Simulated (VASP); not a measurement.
# AlAs (F-43m) in VASP: further runs

The runs below take AlAs through single point, relaxation of cell and atoms, with PBEsol+D3(BJ), PBEsol.

All numbers are computed with VASP 6.6.1; they aren't measurements. Logs are shortened: lines on timing, memory, paths and dates and some standing lists are left out, and cuts for length are marked.

**1. The cell of the first run**

Symmetry: F-43m, No. 216, cubic system. The conventional cell has a = 5.623 Å, b = 5.623 Å, c = 5.623 Å, α = 90.00°, β = 90.00°, γ = 90.00°. Within 3.2 Å of As (site symmetry -43m) lie 4 Al at 2.43 Å. Al (site symmetry -43m) has 4 As at 2.43 Å within 3.2 Å.

**2. Single point, PBEsol+D3(BJ)**

File INCAR:

```
  PREC = Accurate
  ENCUT = 500
  EDIFF = 1E-6
  ISMEAR = -1
  SIGMA = 0.05
  LREAL = F
  LASPH = T
  NELM = 120
  ALGO = Normal
  ISIF = 2
  LWAVE = F
  LCHARG = F
  GGA = PS
  IVDW = 12
  NBANDS = 11
  GGA_COMPAT = F
```

File KPOINTS:

```
Automatic mesh
0
Gamma
  8 8 8
```

File POSCAR:

```
AlAs
1.0
    0.0000000000      2.8114029870      2.8114029870
    2.8114029870      0.0000000000      2.8114029870
    2.8114029870      2.8114029870      0.0000000000
As Al
1 1
Direct
    0.7500000000      0.7500000000      0.7500000000
    0.0000000000      0.0000000000      0.0000000000
```

Potentials or basis: VASP PAW PBE potentials, release 64 (As, Al).

Run with:

```console
cat potpaw_PBE.64/As/POTCAR potpaw_PBE.64/Al/POTCAR > POTCAR
mpirun -np 1 vasp_std > vasp.out
```

OUTCAR:

```text
PREC = Accurate
   ENCUT = 500
   EDIFF = 1E-6
   ISMEAR = -1
   LREAL = F
   LASPH = T
   NELM = 120
   ISIF = 2
   GGA = PS
   IVDW = 12
 IVDW          = 12

 ion  position               nearest neighbor table
   1  0.750  0.750  0.750-   2 2.43   2 2.43   2 2.43   2 2.43
   2  0.000  0.000  0.000-   1 2.43   1 2.43   1 2.43   1 2.43

  LATTYP: Found a face centered cubic cell.
 ALAT       =     5.6228059740

  Lattice vectors:

 A1 = (   0.0000000000,   2.8114029870,   2.8114029870)
 A2 = (   2.8114029870,   0.0000000000,   2.8114029870)
 A3 = (   2.8114029870,   2.8114029870,   0.0000000000)

Analysis of symmetry for initial positions (statically):
=====================================================================
 Subroutine PRICEL returns:
 Original cell was already a primitive cell.

 Routine SETGRP: Setting up the symmetry group for a
 face centered cubic supercell.

 Subroutine GETGRP returns: Found 24 space group operations
 (whereof 24 operations were pure point group operations)
 out of a pool of 48 trial point group operations.

The static configuration has the point symmetry T_d .

Analysis of symmetry for dynamics (positions and initial velocities):
=====================================================================
 Subroutine PRICEL returns:
 Original cell was already a primitive cell.

 Routine SETGRP: Setting up the symmetry group for a
 face centered cubic supercell.

 Subroutine GETGRP returns: Found 24 space group operations
 (whereof 24 operations were pure point group operations)
 out of a pool of 48 trial point group operations.

The dynamic configuration has the point symmetry T_d .

 Subroutine INISYM returns: Found 24 space group operations
 (whereof 24 operations are pure point group operations),
 and found     1 'primitive' translations

----------------------------------------------------------------------------------------

                                     Primitive cell

  volume of cell :      44.4426

  direct lattice vectors                    reciprocal lattice vectors
     0.000000000  2.811402987  2.811402987    -0.177847147  0.177847147  0.177847147
     2.811402987  0.000000000  2.811402987     0.177847147 -0.177847147  0.177847147
     2.811402987  2.811402987  0.000000000     0.177847147  0.177847147 -0.177847147

  length of vectors
     3.975924234  3.975924234  3.975924234     0.308040294  0.308040294  0.308040294

[... 87 lines left out ...]
   ISYM   =      2    0-nonsym 1-usesym 2-fastsym
   POTIM  = 0.5000    time-step for ionic-motion
   TEBEG  =    0.0;   TEEND  =   0.0 temperature during run
   PSTRESS=    0.0 pullay stress
   NELECT =       8.0000    total number of electrons
   NUPDOWN=      -1.0000    fix difference up-down
   EMIN   =  10.00;   EMAX   =-10.00  energy-range for DOS
   EFERMI =   0.00;   METHOD = LEGACY
   ISMEAR =    -1;   SIGMA  =   0.05  broadening in eV -4-tet -1-fermi 0-gaus
   EFERMI_NEDOS =   21; number of points for ismear=-14 and -15
   IALGO  =     38    algorithm
   IMIX   =      4    mixing-type and parameters
     AMIX     =   0.40;   BMIX     =  1.00
     AMIX_MAG =   1.60;   BMIX_MAG =  1.00
  volume/ion in A,a.u.               =      22.22       149.96
  Fermi-wavevector in a.u.,A,eV,Ry     =   0.924354  1.746776 11.625234  0.854431
  Thomas-Fermi vector in A             =   2.050091
   LORBIT       =      0    0 simple, 1 ext, 2 COOP (PROOUT), +10 PAW based schemes
   GGA     = PS    functional components
   LHFCALC =     F    Hartree Fock is set to
   AEXX    =    0.0000 exact exchange contribution
   IVDW    =    12    specifies the selected vdW correction
   LEPSILON=     F    determine dielectric tensor
   LRPA    =     F    only Hartree local field effects (RPA)
 non-spin polarized calculation
  energy-cutoff  :      500.00
  volume of cell :       44.44
 maximum number of plane-waves:      1158
 NGX is ok and might be reduce to    30
   NGX = 15   NGY = 15   NGZ = 15

 number of electron       8.0000001 magnetization

 Free energy of the ion-electron system (eV)
  ---------------------------------------------------
  ext. energy  EPLUGINS =         0.00000000
  ---------------------------------------------------
  free energy    TOTEN  =       -10.05442217 eV

  energy without entropy =      -10.05442212  energy(sigma->0) =      -10.05442215

 E-fermi :   4.6243     XC(G=0):  -9.2735

 val. band max:        3.9753003366   @ k =   0.0000   0.0000   0.0000
 cond. band min:       5.2584318681   @ k =   0.5000   0.5000   0.0000
 fundamental gap:      1.2831315314
 Fermi energy:         4.6243138006

 k-point     1 :       0.0000    0.0000    0.0000
  band No.  band energies     occupation
      1      -8.0268      2.00000
      2       3.9753      2.00000
      3       3.9753      2.00000
      4       3.9753      2.00000
      5       6.1142      0.00000
      6       8.2727      0.00000
      7       8.2727      0.00000
      8       8.2727      0.00000
      9      12.7986      0.00000
     10      13.0058      0.00000
     11      13.0058      0.00000
[... 309 lines left out ...]
 k-point    24 :      -0.3750    0.2500    0.1250
  band No.  band energies     occupation
      1      -6.2794      2.00000
      2      -1.3843      2.00000
      3       1.2076      2.00000
      4       2.3855      2.00000
      5       7.6297      0.00000
      6       8.1648      0.00000
      7      10.6994      0.00000
      8      11.6311      0.00000
      9      12.3578      0.00000
     10      14.9782      0.00000
     11      16.3041      0.00000

 [... further k-points ...]

------------------------ aborting loop because EDIFF is reached ----------------------------------------

 Edisp (eV)   -0.58637

 E8    (eV) :    -0.3854

  FORCE on cell =-STRESS in cart. coord.  units (eV):
  Direction    XX          YY          ZZ          XY          YZ          ZX
  --------------------------------------------------------------------------------------
  -------------------------------------------------------------------------------------
  Total       0.09363     0.09363     0.09363    -0.00000     0.00000    -0.00000
  in kB       3.37524     3.37524     3.37524    -0.00000     0.00000    -0.00000
  external pressure =        3.38 kB  Pullay stress =        0.00 kB

 VOLUME and BASIS-vectors are now :
 -----------------------------------------------------------------------------
  energy-cutoff  :      500.00
  volume of cell :       44.44
      direct lattice vectors                 reciprocal lattice vectors
     0.000000000  2.811402987  2.811402987    -0.177847147  0.177847147  0.177847147
     2.811402987  0.000000000  2.811402987     0.177847147 -0.177847147  0.177847147
     2.811402987  2.811402987  0.000000000     0.177847147  0.177847147 -0.177847147

 POSITION                                       TOTAL-FORCE (eV/Angst)
 -----------------------------------------------------------------------------------
      4.21710      4.21710      4.21710         0.000000      0.000000      0.000000
      0.00000      0.00000      0.00000        -0.000000     -0.000000     -0.000000
 -----------------------------------------------------------------------------------
    total drift:                               -0.000000     -0.000000     -0.000000

  FREE ENERGIE OF THE ION-ELECTRON SYSTEM (eV)
  ---------------------------------------------------
  free  energy   TOTEN  =       -10.6407946250 eV

  energy  without entropy=      -10.6407945730  energy(sigma->0) =      -10.64079460
```

OSZICAR:

```text
N       E                     dE             d eps       ncg     rms          rms(c)
DAV:   1     0.130915152509E+02    0.13092E+02   -0.30203E+03   646   0.535E+02
DAV:   2    -0.937065822923E+01   -0.22462E+02   -0.21541E+02   827   0.875E+01
DAV:   3    -0.103215847657E+02   -0.95093E+00   -0.94945E+00   824   0.178E+01
DAV:   4    -0.103282142370E+02   -0.66295E-02   -0.66289E-02   740   0.176E+00
DAV:   5    -0.103283358594E+02   -0.12162E-03   -0.12162E-03   764   0.233E-01    0.333E+00
DAV:   6    -0.101053826916E+02    0.22295E+00   -0.34452E-01   713   0.212E+00    0.191E+00
DAV:   7    -0.100560467585E+02    0.49336E-01   -0.17835E-01   730   0.163E+00    0.656E-01
DAV:   8    -0.100543577656E+02    0.16890E-02   -0.10921E-02   713   0.494E-01    0.913E-02
DAV:   9    -0.100543782540E+02   -0.20488E-04   -0.48278E-04   751   0.120E-01    0.418E-02
DAV:  10    -0.100544183728E+02   -0.40119E-04   -0.45189E-05   715   0.369E-02    0.100E-02
DAV:  11    -0.100544224053E+02   -0.40326E-05   -0.65040E-06   747   0.131E-02    0.554E-03
DAV:  12    -0.100544221735E+02    0.23182E-06   -0.13535E-06   461   0.495E-03
   1 F= -.10640795E+02 E0= -.10640795E+02  d E =-.520196E-07
```

stdout:

```text
POSCAR found type information on POSCAR AsAl
 POSCAR found :  2 types and       2 ions
 scaLAPACK will be used
 -----------------------------------------------------------------------------
|                                                                             |
|                                                                             |
|     You enforced a specific xc type in the INCAR file but a different       |
|     I HOPE YOU KNOW WHAT YOU ARE DOING!                                     |
|                                                                             |
 -----------------------------------------------------------------------------

 LDA part: xc-table for (Slater+PW92), standard interpolation
 POSCAR, INCAR and KPOINTS ok, starting setup
 FFT: planning ... GRIDC
 FFT: planning ... GRID_SOFT
 FFT: planning ... GRID
 WAVECAR not read
 entering main loop
```

Wall time 10 s (1 thread of Intel Xeon Platinum 8488C (Sapphire Rapids), shared host); peak memory 0.17 GiB.

What came out:

| Item | Value |
| --- | --- |
| Free energy | -10.6408 eV |
| Pressure | 0.3 GPa |
| Band gap on the k mesh | 1.28 eV (least direct gap 2.14 eV) |
| Dispersion energy per atom | -0.293 eV |

Caveat: the PAW data sets were made with another functional, which shifts forces and pressure a little.

**3. Relaxation of cell and atoms, PBEsol+D3(BJ)**

This run uses another cell than the first one, of 22.67 Å³/atom.

File INCAR:

```
SYSTEM = AlAs
PREC = Accurate ; ENCUT = 500
EDIFF = 1E-7 ; ISMEAR = -1
SIGMA = 0.05 ; LREAL = .FALSE.
LASPH = .TRUE. ; NELM = 120
ALGO = Normal ; ISIF = 3
LWAVE = .FALSE. ; LCHARG = .FALSE.
GGA = PS ; IVDW = 12
IBRION = 2 ; NSW = 80
EDIFFG = -0.01 ; GGA_COMPAT = .FALSE.
NELMIN = 4
```

File KPOINTS:

```
regular mesh
0
G
  8 8 8
  0 0 0
```

File POSCAR:

```
AlAs
1.0
    0.0000000000      2.8304000000      2.8304000000
    2.8304000000      0.0000000000      2.8304000000
    2.8304000000      2.8304000000      0.0000000000
As Al
1 1
Direct
    0.7500000000      0.7500000000      0.7500000000
    0.0000000000      0.0000000000      0.0000000000
```

Potentials or basis: VASP PAW PBE potentials, release 64 (As, Al).

Run with:

```console
cat potpaw_PBE.64/As/POTCAR potpaw_PBE.64/Al/POTCAR > POTCAR
mpirun -np 1 vasp_std > vasp.out
```

Run time: 19 s. Hardware: 1 thread of Intel Xeon Platinum 8488C (Sapphire Rapids), shared host; peak memory 0.18 GiB.

It converged, with:

```
Free energy                           : -10.6410 eV
Relaxed volume                        : 22.32 Å³/atom
Relaxed cell                          : a = 3.982 Å, b = 3.982 Å, c = 3.982 Å, α = 60.00°, β = 60.00°, γ = 60.00°
Space group after relaxing (to 0.1 Å) : F-43m (No. 216)
Energy gained by relaxing             : 1.3 meV/atom
Ionic steps                           : 3
Pressure after relaxing               : 0.0 GPa
Band gap on the k mesh                : 1.29 eV (least direct gap 2.10 eV)
Dispersion energy per atom            : -0.292 eV
```

The path:
```tsv
step	energy change (eV)	largest force (eV/Å)	pressure (GPa)	volume (Å³)
1	0.0000	0.0000	-1.18	45.35
2	-0.0019	0.0000	0.66	44.27
3	-0.0027	0.0000	0.00	44.64
```

Final structure:
```
As Al
1.0
     0.00000    2.81548    2.81548
     2.81548    0.00000    2.81548
     2.81548    2.81548    0.00000
As Al
1 1
Direct
  0.75000 0.75000 0.75000
  0.00000 0.00000 0.00000
```

Levels at points of the mesh, in eV from the valence-band top:
| k point | band 2 | band 3 | band 4 | band 5 | band 6 | band 7 |
| --- | --- | --- | --- | --- | --- | --- |
| (0.00, 0.00, 0.00) | 0.00 | 0.00 | 0.00 | 2.10 | 4.29 | 4.29 |
| (0.50, 0.00, 0.00) | -5.67 | -0.84 | -0.84 | 2.14 | 4.64 | 4.64 |
| (0.50, 0.50, 0.00) | -5.50 | -2.22 | -2.22 | 1.29 | 2.22 | 10.40 |

Caveat: the PAW data sets were made with another functional, which shifts forces and pressure a little. A k mesh can miss the band edges.

**4. Single point, PBEsol, non-collinear spin, zero start, spin-orbit coupling**

This run uses another cell than the first one, of 22.67 Å³/atom.

File INCAR:

```
ALGO = Normal
EDIFF = 1E-6
ENCUT = 500
GGA = PS
GGA_COMPAT = False
ISIF = 2
ISMEAR = -1
LASPH = True
LCHARG = False
LORBIT = 11
LORBMOM = True
LREAL = False
LSORBIT = True
LWAVE = False
MAGMOM = 0 0 0 0 0 0
NBANDS = 20
NELM = 200
PREC = Accurate
SIGMA = 0.05
```

File KPOINTS:

```
k-points
0
Gamma
  6 6 6
```

POSCAR is that of step 3.

Run with:

```console
cat potpaw_PBE.64/As/POTCAR potpaw_PBE.64/Al/POTCAR > POTCAR
mpirun -np 1 vasp_ncl > vasp.out
```

Run time: 36 s. Hardware: 1 thread of Intel Xeon Platinum 8488C (Sapphire Rapids), shared host; peak memory 0.27 GiB.

Results (log left out):

* Free energy: -10.0638 eV
* Pressure: 0.9 GPa
* Net moment: 0.00 μB per cell
* Valence electrons inside the program's atomic spheres: As 2.91; Al 0.77

Moments on the atoms (μB; x, y, z):
```
As  0.00 0.00 0.00
Al  0.00 0.00 0.00
```

Caveat: the PAW data sets were made with another functional, which shifts forces and pressure a little.

**5. Overview**

| task | level | spin | cell | k mesh | gap on the mesh (eV) | pressure (GPa) |
| --- | --- | --- | --- | --- | --- | --- |
| single point | PBEsol+D3(BJ) | off | a = 3.976 Å, angles 60.0°, 2 atoms | 8 × 8 × 8 | 1.28 | 0.3 |
| relaxation of cell and atoms | PBEsol+D3(BJ) | off | relaxed from a = 4.003 Å, angles 60.0°, 2 atoms | 8 × 8 × 8 | 1.29 | 0.0 |
| single point | PBEsol | non-collinear, zero start, SOC | a = 4.003 Å, angles 60.0°, 2 atoms | 6 × 6 × 6 | - | 0.9 |

Alike in all rows: potentials or basis VASP PAW PBE potentials, release 64 (As, Al); cutoff (eV) 500; smearing fermi-dirac 0.05 eV.

Caveats: the PAW data sets were made with another functional, which shifts forces and pressure a little.

Total energies depend on the potentials used, so only differences within one code and one set of settings carry meaning.
